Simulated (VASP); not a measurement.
# Li6Ru (Fm-3m) in VASP: a series of runs

Runs on Li6Ru. Level: PBE. Tasks: single point, relaxation of cell and atoms.

Everything below comes from runs of VASP 6.6.1. Logs are shortened: lines on timing, memory, paths and dates and some standing lists are left out, and cuts for length are marked.

## 1. The cell of the first run

It takes space group Fm-3m (No. 225, cubic). Conventional cell: a = 6.970 Å, b = 6.970 Å, c = 6.970 Å, α = 90.00°, β = 90.00°, γ = 90.00°. Li (site symmetry mmm) has 8 Li at 2.46 Å and 2 Ru at 2.46 Å within 3.3 Å. Within 3.3 Å of Ru (site symmetry m-3m) lie 12 Li at 2.46 Å.

The cell was generated, and may not be a known phase.

## 2. Single point, PBE

Input file INCAR:

```
SYSTEM = Li6Ru
ALGO     = Fast           ! electronic algorithm
EDIFF    = 1E-6           ! SCF threshold, eV
ENCUT    = 520            ! plane-wave cutoff, eV
GGA      = PE             ! functional
ISIF     = 2              ! what is computed and relaxed
ISMEAR   = 0              ! smearing method
LASPH    = .TRUE.         ! aspherical terms in the spheres
LCHARG   = .TRUE.         ! write CHGCAR
LELF     = .TRUE.         ! ELF
LREAL    = .FALSE.        ! projectors in reciprocal space
LVHAR    = .TRUE.       
LWAVE    = .FALSE.        ! write WAVECAR
NBANDS   = 25             ! bands
NELM     = 80             ! most SCF steps
PREC     = Accurate       ! precision mode
SIGMA    = 0.1            ! smearing width, eV
```

Input file KPOINTS:

```
k-points
0
G
  4 4 4
  0 0 0
```

Input file POSCAR:

```
Li6Ru
1.0
    0.0000000000      3.4851612900      3.4851612900
    3.4851612900      0.0000000000      3.4851612900
    3.4851612900      3.4851612900      0.0000000000
Li Ru
6 1
Direct
    0.5000000000      0.5000000000      0.0000000000
    0.5000000000      0.0000000000      0.5000000000
    0.0000000000      0.0000000000      0.5000000000
    0.0000000000      0.5000000000      0.0000000000
    0.0000000000      0.5000000000      0.5000000000
    0.5000000000      0.0000000000      0.0000000000
    0.0000000000      0.0000000000      0.0000000000
```

Potentials or basis: VASP PAW PBE potentials, release 64 (Li_sv, Ru_pv).

Launch:

```
> cat potpaw_PBE.64/Li_sv/POTCAR potpaw_PBE.64/Ru_pv/POTCAR > POTCAR
> mpirun -np 1 vasp_std > vasp.out
```

OUTCAR:

```text
SYSTEM = Li6Ru
   EDIFF = 1E-6
   ENCUT = 520
   GGA = PE
   ISIF = 2
   ISMEAR = 0
   LASPH = .TRUE.
   LREAL = .FALSE.
   NELM = 80
   PREC = Accurate

 ion  position               nearest neighbor table
   1  0.500  0.500  0.000-   4 2.46   6 2.46   2 2.46   5 2.46   2 2.46   6 2.46   7 2.46   4 2.46
                             5 2.46   7 2.46
   2  0.500  0.000  0.500-   3 2.46   6 2.46   1 2.46   6 2.46   7 2.46   1 2.46   5 2.46   3 2.46
                             5 2.46   7 2.46
   3  0.000  0.000  0.500-   2 2.46   5 2.46   7 2.46   4 2.46   6 2.46   7 2.46   4 2.46   5 2.46
                             2 2.46   6 2.46
   4  0.000  0.500  0.000-   1 2.46   5 2.46   7 2.46   3 2.46   5 2.46   3 2.46   6 2.46   7 2.46
                             1 2.46   6 2.46
   5  0.000  0.500  0.500-   3 2.46   4 2.46   1 2.46   4 2.46   7 2.46   2 2.46   3 2.46   7 2.46
                             1 2.46   2 2.46
   6  0.500  0.000  0.000-   1 2.46   2 2.46   7 2.46   2 2.46   3 2.46   1 2.46   4 2.46   3 2.46
                             4 2.46   7 2.46
   7  0.000  0.000  0.000-   3 2.46   4 2.46   6 2.46   2 2.46   3 2.46   5 2.46   1 2.46   4 2.46
                             5 2.46   1 2.46   2 2.46   6 2.46

  LATTYP: Found a face centered cubic cell.
 ALAT       =     6.9703225800

  Lattice vectors:

 A1 = (   0.0000000000,   3.4851612900,   3.4851612900)
 A2 = (   3.4851612900,   0.0000000000,   3.4851612900)
 A3 = (   3.4851612900,   3.4851612900,   0.0000000000)

Analysis of symmetry for initial positions (statically):
=====================================================================
 Subroutine PRICEL returns:
 Original cell was already a primitive cell.

 Routine SETGRP: Setting up the symmetry group for a
 face centered cubic supercell.

 Subroutine GETGRP returns: Found 48 space group operations
 (whereof 48 operations were pure point group operations)
 out of a pool of 48 trial point group operations.

The static configuration has the point symmetry O_h .

Analysis of symmetry for dynamics (positions and initial velocities):
=====================================================================
 Subroutine PRICEL returns:
 Original cell was already a primitive cell.

 Routine SETGRP: Setting up the symmetry group for a
 face centered cubic supercell.

 Subroutine GETGRP returns: Found 48 space group operations
 (whereof 48 operations were pure point group operations)
 out of a pool of 48 trial point group operations.

The dynamic configuration has the point symmetry O_h .

 Subroutine INISYM returns: Found 48 space group operations
 (whereof 48 operations are pure point group operations),
 and found     1 'primitive' translations

----------------------------------------------------------------------------------------

                                     Primitive cell

  volume of cell :      84.6640

  direct lattice vectors                    reciprocal lattice vectors
     0.000000000  3.485161290  3.485161290    -0.143465383  0.143465383  0.143465383
     3.485161290  0.000000000  3.485161290     0.143465383 -0.143465383  0.143465383
     3.485161290  3.485161290  0.000000000     0.143465383  0.143465383 -0.143465383

  length of vectors
     4.928762363  4.928762363  4.928762363     0.248489333  0.248489333  0.248489333

  position of ions in fractional coordinates (direct lattice)
     0.500000000  0.500000000  0.000000000
     0.500000000  0.000000000  0.500000000
     0.000000000  0.000000000  0.500000000
     0.000000000  0.500000000  0.000000000
     0.000000000  0.500000000  0.500000000
     0.500000000  0.000000000  0.000000000
     0.000000000  0.000000000  0.000000000

  ion indices of the primitive-cell ions
   primitive index   ion index
                 1           1
                 2           2
                 3           3
                 4           4
                 5           5
                 6           6
                 7           7

----------------------------------------------------------------------------------------

 KPOINTS: k-points

Automatic generation of k-mesh.
 Grid dimensions read from file:
 generate k-points for:    4    4    4

 Generating k-lattice:

  Cartesian coordinates                     Fractional coordinates (reciprocal lattice)
    -0.035866346  0.035866346  0.035866346     0.250000000  0.000000000  0.000000000
     0.035866346 -0.035866346  0.035866346     0.000000000  0.250000000  0.000000000
     0.035866346  0.035866346 -0.035866346     0.000000000  0.000000000  0.250000000

  Length of vectors
     0.062122333  0.062122333  0.062122333

  Shift w.r.t. Gamma in fractional coordinates (k-lattice)
     0.000000000  0.000000000  0.000000000

 Subroutine IBZKPT returns following result:
 ===========================================

 Found      8 irreducible k-points:

 Following reciprocal coordinates:
            Coordinates               Weight
[... 69 lines left out ...]
  ---------------------------------------------------
  ext. energy  EPLUGINS =         0.00000000
  ---------------------------------------------------
  free energy    TOTEN  =       -17.66204471 eV

  energy without entropy =      -17.65848098  energy(sigma->0) =      -17.66026285

 E-fermi :   3.7067     XC(G=0):  -9.2949

 val. band max:        3.5732715791   @ k =  -0.2500   0.5000   0.2500
 cond. band min:       3.8402277158   @ k =  -0.2500   0.2500   0.0000
 fundamental gap:      0.2669561368
 Fermi energy:         3.7067436485

 k-point     1 :       0.0000    0.0000    0.0000
  band No.  band energies     occupation
      1     -41.8586      2.00000
      2     -41.7327      2.00000
      3     -41.7327      2.00000
      4     -41.7327      2.00000
      5     -41.6762      2.00000
      6     -41.6762      2.00000
[... 17 lines left out ...]
     24      11.1823      0.00000
     25      12.2738      0.00000

 k-point     2 :       0.2500    0.0000    0.0000
  band No.  band energies     occupation
      1     -41.8421      2.00000
      2     -41.7531      2.00000
      3     -41.7250      2.00000
      4     -41.7250      2.00000
      5     -41.6849      2.00000
      6     -41.6849      2.00000
[... 17 lines left out ...]
     24      11.9818      0.00000
     25      12.1072      0.00000

 k-point     3 :       0.5000    0.0000    0.0000
  band No.  band energies     occupation
      1     -41.8031      2.00000
      2     -41.7959      2.00000
      3     -41.7062      2.00000
      4     -41.7062      2.00000
      5     -41.7047      2.00000
      6     -41.7047      2.00000
[... 17 lines left out ...]
     24      11.3796      0.00000
     25      12.0950      0.00000

 k-point     4 :       0.2500    0.2500    0.0000
  band No.  band energies     occupation
      1     -41.8375      2.00000
      2     -41.7353      2.00000
      3     -41.7353      2.00000
      4     -41.7337      2.00000
      5     -41.6998      2.00000
      6     -41.6754      2.00000
[... 17 lines left out ...]
     24      12.2289      0.00000
     25      12.3875      0.00000

 k-point     5 :       0.5000    0.2500    0.0000
  band No.  band energies     occupation
      1     -41.8064      2.00000
      2     -41.7733      2.00000
      3     -41.7282      2.00000
      4     -41.7230      2.00000
      5     -41.7084      2.00000
      6     -41.6835      2.00000
[... 17 lines left out ...]
     24      11.3629      0.00000
     25      11.7925      0.00000

 k-point     6 :      -0.2500    0.2500    0.0000
  band No.  band energies     occupation
      1     -41.8172      2.00000
      2     -41.7684      2.00000
      3     -41.7360      2.00000
      4     -41.7072      2.00000
      5     -41.7039      2.00000
      6     -41.6881      2.00000
[... 17 lines left out ...]
     24      11.1263      0.00000
     25      11.2667      0.00000

 k-point     7 :       0.5000    0.5000    0.0000
  band No.  band energies     occupation
      1     -41.8038      2.00000
      2     -41.7378      2.00000
      3     -41.7378      2.00000
      4     -41.7358      2.00000
      5     -41.7346      2.00000
      6     -41.6747      2.00000
[... 17 lines left out ...]
     24      11.0074      0.00000
     25      11.5611      0.00000

 k-point     8 :      -0.2500    0.5000    0.2500
  band No.  band energies     occupation
      1     -41.7834      2.00000
      2     -41.7834      2.00000
      3     -41.7387      2.00000
      4     -41.7349      2.00000
      5     -41.6920      2.00000
      6     -41.6920      2.00000
[... 17 lines left out ...]
     24      12.1379      0.00000
     25      12.2501      0.00000

------------------------ aborting loop because EDIFF is reached ----------------------------------------

  FORCE on cell =-STRESS in cart. coord.  units (eV):
  Direction    XX          YY          ZZ          XY          YZ          ZX
  --------------------------------------------------------------------------------------
  -------------------------------------------------------------------------------------
  Total        8.5262814      8.5262814      8.5262814      0.0000000      0.0000000     -0.0000000
  in kB      161.3509795    161.3509795    161.3509795      0.0000000      0.0000000     -0.0000000
  external PRESSURE =     161.3509795 kB  Pullay stress =       0.0000000 kB

 VOLUME and BASIS-vectors are now :
 -----------------------------------------------------------------------------
  energy-cutoff  :      520.00
  volume of cell :       84.66
      direct lattice vectors                 reciprocal lattice vectors
     0.000000000  3.485161290  3.485161290    -0.143465383  0.143465383  0.143465383
     3.485161290  0.000000000  3.485161290     0.143465383 -0.143465383  0.143465383
     3.485161290  3.485161290  0.000000000     0.143465383  0.143465383 -0.143465383

 POSITION                                       TOTAL-FORCE (eV/Angst)
 -----------------------------------------------------------------------------------
      1.74258      1.74258      3.48516        -0.000000     -0.000000     -0.000000
      1.74258      3.48516      1.74258         0.000000     -0.000000     -0.000000
      1.74258      1.74258      0.00000         0.000000     -0.000000     -0.000000
      1.74258      0.00000      1.74258         0.000000     -0.000000      0.000000
      3.48516      1.74258      1.74258        -0.000000      0.000000     -0.000000
      0.00000      1.74258      1.74258         0.000000     -0.000000      0.000000
      0.00000      0.00000      0.00000         0.000000     -0.000000      0.000000
 -----------------------------------------------------------------------------------
    total drift:                               -0.000000     -0.000000      0.000000

  FREE ENERGIE OF THE ION-ELECTRON SYSTEM (eV)
  ---------------------------------------------------
  free  energy   TOTEN  =       -17.6620447149 eV

  energy  without entropy=      -17.6584809837  energy(sigma->0) =      -17.66026285
```

It took 25 s on 1 thread of Intel Xeon Platinum 8488C (Sapphire Rapids), shared host; peak memory 0.23 GiB.

Results:

- Free energy: -17.6620 eV
- Band gap on the k mesh: zero (bands 16 and 17 overlap by 0.42 eV)

Caveat: the k points lie up to 0.39 Å⁻¹ apart; the cutoff is under 1.25 times the usual one of these potentials, so pressure, stress and relaxed cells hold a basis-set (Pulay) error.

## 3. Single point, PBE

This run uses another cell than the first one, of 16.67 Å³/atom.

Input file INCAR:

```
PREC     = Accurate       # precision mode
ENCUT    = 520            # plane-wave cutoff, eV
EDIFF    = 1E-7           # SCF threshold, eV
ISMEAR   = 0              # smearing method
SIGMA    = 0.1            # smearing width, eV
LREAL    = F              # projectors in reciprocal space
LASPH    = T              # aspherical terms in the spheres
NELM     = 60             # most SCF steps
ALGO     = Fast           # electronic algorithm
ISIF     = 2              # what is computed and relaxed
LWAVE    = F              # write WAVECAR
LCHARG   = T              # write CHGCAR
GGA      = PE             # functional
LELF     = T              # ELF
LVHAR    = T            
NBANDS   = 25             # bands
```

Input file KPOINTS:

```
regular mesh
0
Gamma
  4 4 4
```

Changes to POSCAR since step 2:

```diff
@@ -2,5 +2,5 @@
 1.0
-    0.0000000000      3.4851612900      3.4851612900
-    3.4851612900      0.0000000000      3.4851612900
-    3.4851612900      3.4851612900      0.0000000000
+    0.0000000000      3.8783729355      3.8783729355
+    3.8783729355      0.0000000000      3.8783729355
+    3.8783729355      3.8783729355      0.0000000000
 Li Ru
```

Potentials or basis: VASP PAW PBE potentials, release 64 (Li_sv, Ru_pv).

Launch:

```
> cat potpaw_PBE.64/Li_sv/POTCAR potpaw_PBE.64/Ru_pv/POTCAR > POTCAR
> mpirun -np 1 vasp_std > vasp.out
```

Wall time 42 s (1 thread of Intel Xeon Platinum 8488C (Sapphire Rapids), shared host); peak memory 0.25 GiB.

Results (log left out):

```yaml
Free_energy: -18.9493 eV
Band_gap_on_the_k_mesh: zero (bands 16 and 17 overlap by 0.27 eV)
```

Levels at points of the mesh, in eV from the Fermi level:
```
           k point  band 13  band 14  band 15  band 16  band 17  band 18  band 19  band 20
(0.00, 0.00, 0.00)    -0.52    -0.33    -0.33     0.04     1.15     1.15     1.15     2.98
(0.50, 0.00, 0.00)    -0.68    -0.68    -0.55    -0.55     1.14     1.57     1.57     2.12
(0.50, 0.50, 0.00)    -1.28    -0.63    -0.63    -0.44     0.69     0.69     1.60     1.64
```

Caveat: the cutoff is under 1.25 times the usual one of these potentials, so pressure, stress and relaxed cells hold a basis-set (Pulay) error.

## 4. Relaxation of cell and atoms, PBE

Input file INCAR:

```
  PREC = Accurate
  ENCUT = 600
  EDIFF = 1E-6
  ISMEAR = 0
  SIGMA = 0.1
  LREAL = F
  LASPH = T
  NELM = 60
  ALGO = Normal
  ISIF = 3
  LWAVE = F
  LCHARG = F
  GGA = PE
  IBRION = 2
  NSW = 90
  EDIFFG = -0.04
```

KPOINTS is that of step 3.

Changes to POSCAR since step 3:

```diff
@@ -2,5 +2,5 @@
 1.0
-    0.0000000000      3.8783729355      3.8783729355
-    3.8783729355      0.0000000000      3.8783729355
-    3.8783729355      3.8783729355      0.0000000000
+    0.0000000000      3.4851612900      3.4851612900
+    3.4851612900      0.0000000000      3.4851612900
+    3.4851612900      3.4851612900      0.0000000000
 Li Ru
```

Launch:

```
> cat potpaw_PBE.64/Li_sv/POTCAR potpaw_PBE.64/Ru_pv/POTCAR > POTCAR
> mpirun -np 1 vasp_std > vasp.out
```

Wall time 52 s (1 thread of Intel Xeon Platinum 8488C (Sapphire Rapids), shared host); peak memory 0.24 GiB.

It converged, with:

```yaml
Free_energy: -18.9070 eV
Relaxed_volume: 16.45 Å³/atom
Relaxed_cell: a = 5.461 Å, b = 5.461 Å, c = 5.461 Å, α = 60.00°, β = 60.00°, γ = 60.00°
Space_group_after_relaxing_to_0.1_Å: Fm-3m (No. 225)
Energy_gained_by_relaxing: 177.3 meV/atom
Ionic_steps: 4
Pressure_after_relaxing: 0.1 GPa
Band_gap_on_the_k_mesh: zero (bands 16 and 17 overlap by 0.27 eV)
```

The path:
| step | energy change (eV) | largest force (eV/Å) | pressure (GPa) | volume (Å³) |
| --- | --- | --- | --- | --- |
| 1 | 0.0000 | 0.0000 | 16.07 | 84.66 |
| 2 | -1.0039 | 0.0000 | 5.55 | 100.41 |
| 3 | -1.2331 | 0.0000 | 0.89 | 112.41 |
| 4 | -1.2412 | 0.0000 | 0.06 | 115.15 |

Final structure:
```
CELL_PARAMETERS angstrom
0.00000 3.86144 3.86144
3.86144 0.00000 3.86144
3.86144 3.86144 0.00000
ATOMIC_POSITIONS crystal
Li 0.50000 0.50000 0.00000
Li 0.50000 0.00000 0.50000
Li 0.00000 0.00000 0.50000
Li 0.00000 0.50000 0.00000
Li 0.00000 0.50000 0.50000
Li 0.50000 0.00000 0.00000
Ru 0.00000 0.00000 0.00000
```

Levels at points of the mesh, in eV from the Fermi level:
| k point | band 13 | band 14 | band 15 | band 16 | band 17 | band 18 | band 19 | band 20 |
| --- | --- | --- | --- | --- | --- | --- | --- | --- |
| (0.00, 0.00, 0.00) | -0.53 | -0.34 | -0.34 | 0.03 | 1.15 | 1.15 | 1.15 | 3.00 |
| (0.50, 0.00, 0.00) | -0.70 | -0.70 | -0.56 | -0.56 | 1.14 | 1.58 | 1.58 | 2.14 |
| (0.50, 0.50, 0.00) | -1.31 | -0.65 | -0.65 | -0.45 | 0.71 | 0.71 | 1.62 | 1.66 |

Caveat: the k points lie up to 0.35 Å⁻¹ apart in the final cell; the cutoff is under 1.25 times the usual one of these potentials, so pressure, stress and relaxed cells hold a basis-set (Pulay) error; the volume moved by over 15 % at a fixed basis, so the end points are rough.

## 5. Overview

| task | cell | cutoff (eV) | gap on the mesh (eV) |
| --- | --- | --- | --- |
| single point | a = 4.929 Å, angles 60.0°, 7 atoms | 520 | none |
| single point | a = 5.485 Å, angles 60.0°, 7 atoms | 520 | none |
| relaxation of cell and atoms | relaxed from a = 4.929 Å, angles 60.0°, 7 atoms | 600 | none |

Alike in all rows: level PBE; potentials or basis VASP PAW PBE potentials, release 64 (Li_sv, Ru_pv); no spin polarisation; k mesh 4 × 4 × 4; smearing gaussian 0.1 eV.

Caveats: some runs use coarse meshes; the cutoff is under 1.25 times the usual one of these potentials, so pressure, stress and relaxed cells hold a basis-set (Pulay) error; the volume moved by over 15 % at a fixed basis, so the end points are rough (at least some runs).

Total energies depend on the potentials used, so only differences within one code and one set of settings carry meaning.

The gap in the log of VASP goes by the Fermi energy; the results here count the filled bands.